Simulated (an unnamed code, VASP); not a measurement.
**One calculation of Ba3SbS2, two programs**

File INCAR:

```
SYSTEM = Ba3SbS2
PREC = Accurate
ENCUT = 500
EDIFF = 1E-6
ISMEAR = 0
SIGMA = 0.1
LREAL = .FALSE.
LASPH = .TRUE.
NELM = 120
ALGO = Normal
ISIF = 2
LWAVE = .FALSE.
LCHARG = .FALSE.
GGA = PE
NBANDS = 38
GGA_COMPAT = .FALSE.
```

File KPOINTS:

```
regular mesh
0
G
  3 3 4
  0 0 0
```

POSCAR

```
Ba3SbS2
1.0
    6.4642753900      0.0000000000      0.0000000000
   -3.2321377000      5.5982267100      0.0000000000
    0.0000000000      0.0000000000      5.3410219600
Ba Sb S
3 1 2
Direct
    0.5000000000      0.5000000000      0.5000000000
    0.5000000000      0.0000000000      0.5000000000
    0.0000000000      0.5000000000      0.5000000000
    0.0000000000      0.0000000000      0.0000000000
    0.6666666700      0.3333333300      0.0000000000
    0.3333333300      0.6666666700      0.0000000000
```

Input for the unnamed code:

```yaml
crystal:
  lattice:
    - [6.46427539, 0.0, 0.0]
    - [-3.2321377, 5.59822671, 0.0]
    - [0.0, 0.0, 5.34102196]
  atoms:
    - { symbol: Ba, position: [0.5, 0.5, 0.5] }
    - { symbol: Ba, position: [0.5, 0.0, 0.5] }
    - { symbol: Ba, position: [0.0, 0.5, 0.5] }
    - { symbol: Sb, position: [0.0, 0.0, 0.0] }
    - { symbol: S, position: [0.66666667, 0.33333333, 0.0] }
    - { symbol: S, position: [0.33333333, 0.66666667, 0.0] }
basis:
  ecutwfc: 420
kpoints:
  mp_grid: { grid: [3, 3, 4] }
hamiltonian:
  xc: pbe
scf:
  occupations: { method: gaussian, width: 0.1 }
  lower_state_search: "off"
output:
  forces: true
  stress: true
  eigenvalues: true
```

Change from the starting cell: species swapped into the EuCu3Pd2 type (P6/mmm, No. 191).

Alike in both runs: task single point; functional PBE; k mesh 3 × 3 × 4; occupations gaussian, width 0.1 eV; no spin polarisation.

|  | VASP | unnamed code |
| --- | --- | --- |
| version | VASP 6.6.1 | unnamed code |
| potentials or method | VASP PAW PBE potentials, release 64 (Ba_sv, Sb_d_GW, S) | scalar-relativistic, plane waves, PAW |
| plane-wave cutoff (eV) | 500 | 420 |
| valence electrons in the cell | 57 | 57 |

|  | VASP | unnamed code | unnamed code less VASP |
| --- | --- | --- | --- |
| gap on the k mesh at the Fermi level (eV) | none | none | - |
| pressure (GPa) | 1.8 | 0.7 | -1.10 |
| traceless stress, the component that is largest in VASP (GPa) | -13.99 | -14.03 | -0.041 |

A gap of «none» marks a metal or a gap that the smearing closes.

The k mesh is coarse, so the values compare programs but aren't converged. Spin-orbit coupling is off throughout.

Cost of the runs:

- unnamed code: 3.8 s of wall time on 1 thread of an Arm Neoverse V2, started by `dft run input.yaml --threads 1 --pin off --max-ram 2560MiB --backend cpu --events-out ev --progress --plain --runs-dir out`.

Each run was timed once on a host shared with other jobs, which can slow it. A run may also have computed things that aren't shown. The unnamed code was a development build. These times show the scale of the cost.
